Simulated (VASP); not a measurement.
# InAs in VASP: notebook

InAs is run at these levels: PBE+D3(BJ); tasks: single point.

All numbers are computed with VASP 6.6.1; they aren't measurements. Logs are shortened: lines on timing, memory, paths and dates and some standing lists are left out, and cuts for length are marked.

**1. The cell of the first run**

The cell holds a slab with vacuum, 4 atoms: a = 4.335 Å, b = 4.335 Å, c = 18.839 Å, α = 90.00°, β = 90.00°, γ = 120.00°.

**2. Single point, PBE+D3(BJ) (layers slid over each other)**

INCAR reads:

```
SYSTEM = InAs
PREC = Accurate ; ENCUT = 400
EDIFF = 1E-6 ; ISMEAR = 0
SIGMA = 0.05 ; LREAL = .FALSE.
LASPH = .TRUE. ; NELM = 120
ALGO = Normal ; ISIF = 2
LWAVE = .FALSE. ; LCHARG = .FALSE.
LDIPOL = .TRUE. ; IDIPOL = 3
DIPOL = 0.5 0.5 0.388 ; GGA = PE
IVDW = 12 ; NBANDS = 26
GGA_COMPAT = .FALSE. ; NELMDL = -8
```

KPOINTS reads:

```
Automatic mesh
0
G
  6 6 1
  0 0 0
```

POSCAR reads:

```
InAs
1.0
    4.3353547912      0.0000000000      0.0000000000
   -2.1676773956      3.7545273836      0.0000000000
    0.0000000000      0.0000000000     18.8390652132
In As
2 2
Direct
    0.3333333333      0.6666666667      0.2744049425
    0.4444444444      1.1111111111      0.5376628351
    0.6666666667      0.3333333333      0.2388653550
    0.7777777778      0.7777777778      0.5021232476
```

Potentials or basis: VASP PAW PBE potentials, release 64 (In_d, As).

Started as:

```console
$ cat potpaw_PBE.64/In_d/POTCAR potpaw_PBE.64/As/POTCAR > POTCAR
$ mpirun -np 1 vasp_std > vasp.out
```

OUTCAR:

```text
SYSTEM = InAs
   PREC = Accurate
   ENCUT = 400
   EDIFF = 1E-6
   ISMEAR = 0
   LREAL = .FALSE.
   LASPH = .TRUE.
   NELM = 120
   ISIF = 2
   GGA = PE
   IVDW = 12
   NELMDL = -8
 IVDW          = 12

 ion  position               nearest neighbor table
   1  0.333  0.667  0.274-   3 2.59   3 2.59   3 2.59
   2  0.444  0.111  0.538-   4 2.59   4 2.59   4 2.59
   3  0.667  0.333  0.239-   1 2.59   1 2.59   1 2.59
   4  0.778  0.778  0.502-   2 2.59   2 2.59   2 2.59

  LATTYP: Found a hexagonal cell.
 ALAT       =     4.3353547912
 C/A-ratio  =     4.3454494777

  Lattice vectors:

 A1 = (   4.3353547912,   0.0000000000,   0.0000000000)
 A2 = (  -2.1676773956,   3.7545273836,   0.0000000000)
 A3 = (   0.0000000000,   0.0000000000,  18.8390652132)

Analysis of symmetry for initial positions (statically):
=====================================================================
 Subroutine PRICEL returns:
 Original cell was already a primitive cell.

 Routine SETGRP: Setting up the symmetry group for a
 hexagonal supercell.

 Subroutine GETGRP returns: Found  1 space group operations
 (whereof  1 operations were pure point group operations)
 out of a pool of 24 trial point group operations.

The static configuration has the point symmetry C_1 .

Analysis of symmetry for dynamics (positions and initial velocities):
=====================================================================
 Subroutine PRICEL returns:
 Original cell was already a primitive cell.

 Routine SETGRP: Setting up the symmetry group for a
 hexagonal supercell.

 Subroutine GETGRP returns: Found  1 space group operations
 (whereof  1 operations were pure point group operations)
 out of a pool of 24 trial point group operations.

The dynamic configuration has the point symmetry C_1 .

 Subroutine INISYM returns: Found  1 space group operations
 (whereof  1 operations are pure point group operations),
 and found     1 'primitive' translations

----------------------------------------------------------------------------------------

                                     Primitive cell

  volume of cell :     306.6474

  direct lattice vectors                    reciprocal lattice vectors
     4.335354791  0.000000000  0.000000000     0.230661629  0.133172554  0.000000000
    -2.167677396  3.754527384  0.000000000     0.000000000  0.266345108  0.000000000
     0.000000000  0.000000000 18.839065213     0.000000000  0.000000000  0.053081190

  length of vectors
     4.335354791  4.335354791 18.839065213     0.266345108  0.266345108  0.053081190

  position of ions in fractional coordinates (direct lattice)
     0.333333333  0.666666667  0.274404942
     0.444444444  0.111111111  0.537662835
     0.666666667  0.333333333  0.238865355
     0.777777778  0.777777778  0.502123248

  ion indices of the primitive-cell ions
   primitive index   ion index
                 1           1
                 2           2
                 3           3
                 4           4

----------------------------------------------------------------------------------------

 KPOINTS: Automatic mesh

Automatic generation of k-mesh.
 Grid dimensions read from file:
 generate k-points for:    6    6    1

 Generating k-lattice:

  Cartesian coordinates                     Fractional coordinates (reciprocal lattice)
     0.038443605  0.022195426  0.000000000     0.166666667 -0.000000000  0.000000000
     0.000000000  0.044390851  0.000000000     0.000000000  0.166666667  0.000000000
     0.000000000  0.000000000  0.053081190     0.000000000  0.000000000  1.000000000

  Length of vectors
     0.044390851  0.044390851  0.053081190

  Shift w.r.t. Gamma in fractional coordinates (k-lattice)
     0.000000000  0.000000000  0.000000000

 Subroutine IBZKPT returns following result:
 ===========================================

 Found     20 irreducible k-points:

 Following reciprocal coordinates:
            Coordinates               Weight
  0.000000  0.000000  0.000000      1.000000
  0.166667  0.000000  0.000000      2.000000
  0.000000  0.166667  0.000000      2.000000
 -0.166667  0.166667  0.000000      2.000000
  0.333333  0.000000  0.000000      2.000000
  0.000000  0.333333  0.000000      2.000000
[... 12 lines left out ...]
  0.500000 -0.166667  0.000000      2.000000
  0.333333  0.333333  0.000000      2.000000
   k-points           NKPTS =     20   k-points in BZ     NKDIM =     20   number of bands    NBANDS=     26
   number of dos      NEDOS =    301   number of ions     NIONS =      4
   total plane-waves  NPLWV =  98784
   dimension x,y,z NGX =    28 NGY =   28 NGZ =  126
   dimension x,y,z NGXF=    56 NGYF=   56 NGZF=  252
   ions per type =               2   2
   NGX,Y,Z   is equivalent  to a cutoff of  10.74, 10.74, 11.12 a.u.
   NGXF,Y,Z  is equivalent  to a cutoff of  21.47, 21.47, 22.24 a.u.
 SYSTEM =  InAs
   PREC   = accura    normal or accurate (medium, high low for compatibility)
   ISTART =      0    job   : 0-new  1-cont  2-samecut
   ICHARG =      2    charge: 1-file 2-atom 10-const
   ISPIN  =      1    spin polarized calculation?
   LNONCOLLINEAR =      F non collinear calculations
   LSORBIT =      F    spin-orbit coupling
   LASPH  =      T    aspherical Exc in radial PAW
   ENCUT  =  400.0 eV  29.40 Ry    5.42 a.u.   7.07  7.07 30.72*2*pi/ulx,y,z
   NELM   =    120;   NELMIN=  2; NELMDL= -8     # of ELM steps
   EDIFF  = 0.1E-05   stopping-criterion for ELM
   LREAL  =      F    real-space projection
   EDIFFG = 0.1E-04   stopping-criterion for IOM
   NSW    =      0    number of steps for IOM
   IBRION =     -1    ionic relax: 0-MD 1-quasi-New 2-CG
   NFREE  =      0    steps in history (QN), initial steepest desc. (CG)
   ISIF   =      2    stress and relaxation
   ISYM   =      2    0-nonsym 1-usesym 2-fastsym
   POTIM  = 0.5000    time-step for ionic-motion
   TEBEG  =    0.0;   TEEND  =   0.0 temperature during run
   PSTRESS=    0.0 pullay stress
   NELECT =      36.0000    total number of electrons
   NUPDOWN=      -1.0000    fix difference up-down
   EMIN   =  10.00;   EMAX   =-10.00  energy-range for DOS
   EFERMI =   0.00;   METHOD = LEGACY
   ISMEAR =     0;   SIGMA  =   0.05  broadening in eV -4-tet -1-fermi 0-gaus
   EFERMI_NEDOS =   21; number of points for ismear=-14 and -15
   IALGO  =     38    algorithm
   IMIX   =      4    mixing-type and parameters
     AMIX     =   0.40;   BMIX     =  1.00
     AMIX_MAG =   1.60;   BMIX_MAG =  1.00
  volume/ion in A,a.u.               =      76.66       517.34
  Fermi-wavevector in a.u.,A,eV,Ry     =   0.801609  1.514821  8.742790  0.642577
  Thomas-Fermi vector in A             =   1.909129
   LORBIT       =      0    0 simple, 1 ext, 2 COOP (PROOUT), +10 PAW based schemes
   GGA     = PE    functional components
   LHFCALC =     F    Hartree Fock is set to
   AEXX    =    0.0000 exact exchange contribution
   IVDW    =    12    specifies the selected vdW correction
   LEPSILON=     F    determine dielectric tensor
   LRPA    =     F    only Hartree local field effects (RPA)
 non-spin polarized calculation
 Gauss-broadening in eV      SIGMA  =   0.05
  energy-cutoff  :      400.00
  volume of cell :      306.65
 maximum number of plane-waves:      5613
   NGX = 15   NGY = 15   NGZ = 61

 number of electron      35.9999997 magnetization

 dipolmoment           0.000000      0.000000     -0.155325 electrons x Angstroem

 Free energy of the ion-electron system (eV)
  ---------------------------------------------------
  ext. energy  EPLUGINS =         0.00000000
  ---------------------------------------------------
  free energy    TOTEN  =       -13.83246153 eV

  energy without entropy =      -13.83161643  energy(sigma->0) =      -13.83203898

 E-fermi :  -1.3094     XC(G=0):  -4.2332

 val. band max:       -1.3656368612   @ k =   0.0000   0.0000   0.0000
 cond. band min:      -1.2668313675   @ k =   0.0000   0.0000   0.0000
 fundamental gap:      0.0988054938
 Fermi energy:        -1.3093862895

 k-point     1 :       0.0000    0.0000    0.0000
  band No.  band energies     occupation
      1     -16.2201      2.00000
      2     -16.1064      2.00000
      3     -16.1060      2.00000
      4     -16.0209      2.00000
      5     -16.0201      2.00000
      6     -15.4531      2.00000
[... 18 lines left out ...]
     25       2.9839      0.00000
     26       3.6275      0.00000

 k-point     2 :       0.1667    0.0000    0.0000
  band No.  band energies     occupation
      1     -16.2159      2.00000
      2     -16.1154      2.00000
      3     -16.1015      2.00000
      4     -16.0249      2.00000
      5     -16.0117      2.00000
      6     -15.4490      2.00000
[... 18 lines left out ...]
     25       3.4443      0.00000
     26       3.6369      0.00000

 k-point     3 :       0.0000    0.1667    0.0000
  band No.  band energies     occupation
      1     -16.2159      2.00000
      2     -16.1154      2.00000
      3     -16.1017      2.00000
      4     -16.0249      2.00000
      5     -16.0116      2.00000
      6     -15.4491      2.00000
[... 18 lines left out ...]
     25       3.4608      0.00000
     26       3.6357      0.00000

 k-point     4 :      -0.1667    0.1667    0.0000
  band No.  band energies     occupation
      1     -16.2161      2.00000
      2     -16.1155      2.00000
      3     -16.1014      2.00000
      4     -16.0243      2.00000
      5     -16.0122      2.00000
      6     -15.4491      2.00000
[... 18 lines left out ...]
     25       3.4381      0.00000
     26       3.6379      0.00000
[... 380 lines left out ...]
      1     -16.2189      2.00000
      2     -16.1230      2.00000
      3     -16.0971      2.00000
      4     -16.0331      2.00000
      5     -15.9850      2.00000
      6     -15.4528      2.00000
[... 18 lines left out ...]
     25       4.5852      0.00000
     26       4.6704      0.00000

 k-point    19 :       0.5000   -0.1667    0.0000
  band No.  band energies     occupation
      1     -16.2191      2.00000
      2     -16.1229      2.00000
      3     -16.0969      2.00000
      4     -16.0330      2.00000
      5     -15.9851      2.00000
      6     -15.4526      2.00000
[... 18 lines left out ...]
     25       4.4515      0.00000
     26       4.8202      0.00000

 k-point    20 :       0.3333    0.3333    0.0000
  band No.  band energies     occupation
      1     -16.2147      2.00000
      2     -16.1232      2.00000
      3     -16.0994      2.00000
      4     -16.0311      2.00000
      5     -15.9874      2.00000
      6     -15.4484      2.00000
[... 18 lines left out ...]
     25       4.3800      0.00000
     26       4.8171      0.00000

------------------------ aborting loop because EDIFF is reached ----------------------------------------

 vacuum level on the upper side and lower side of the slab       (xc-potential included)        -0.842         0.828

 Edisp (eV)   -0.67487

 E8    (eV) :    -0.3195

  FORCE on cell =-STRESS in cart. coord.  units (eV):
  Direction    XX          YY          ZZ          XY          YZ          ZX
  --------------------------------------------------------------------------------------
  -------------------------------------------------------------------------------------
  Total      -0.07530    -0.00091    -0.59811    -0.02255     0.03475    -0.04924
  in kB      -0.39342    -0.00474    -3.12500    -0.11780     0.18156    -0.25730
  external pressure =       -1.17 kB  Pullay stress =        0.00 kB

 VOLUME and BASIS-vectors are now :
 -----------------------------------------------------------------------------
  energy-cutoff  :      400.00
  volume of cell :      306.65
      direct lattice vectors                 reciprocal lattice vectors
     4.335354791  0.000000000  0.000000000     0.230661629  0.133172554  0.000000000
    -2.167677396  3.754527384  0.000000000     0.000000000  0.266345108  0.000000000
     0.000000000  0.000000000 18.839065213     0.000000000  0.000000000  0.053081190

 POSITION                                       TOTAL-FORCE (eV/Angst)
 -----------------------------------------------------------------------------------
     -0.00000      2.50302      5.16953         0.008265      0.004345      0.122830
      1.68597      0.41717     10.12907         0.008634      0.003414     -0.034749
      2.16768      1.25151      4.50000         0.003549     -0.010253     -0.000650
      1.68597      2.92019      9.45953        -0.020447      0.002495     -0.087430
 -----------------------------------------------------------------------------------
    total drift:                                0.000417     -0.000490     -0.001166

  FREE ENERGIE OF THE ION-ELECTRON SYSTEM (eV)
  ---------------------------------------------------
  free  energy   TOTEN  =       -14.5073297501 eV

  energy  without entropy=      -14.5064846533  energy(sigma->0) =      -14.50690720

 vacuum level on the upper side and lower side of the slab         2.281         4.040
```

Run time: 3.6 min. Hardware: 1 thread of Intel Xeon (Emerald Rapids), shared host; peak memory 0.36 GiB.

What came out:

| Item | Value |
| --- | --- |
| Free energy | -14.5073 eV |
| Largest force | 0.123 eV/Å |
| Band gap on the k mesh | 0.10 eV |
| Dispersion energy per atom | -0.169 eV |

Forces on the atoms (eV/Å):
```
In   0.008  0.004  0.123
In   0.009  0.003 -0.035
As   0.004 -0.010 -0.001
As  -0.020  0.002 -0.087
```

Caveat: the cell differs from its parent crystal (layers slid over each other); semilocal functionals underestimate gaps, and a narrow one can read as zero; spin-orbit coupling is left out, which moves the levels of the heavy elements.

(Continued in part 2 of 2.)
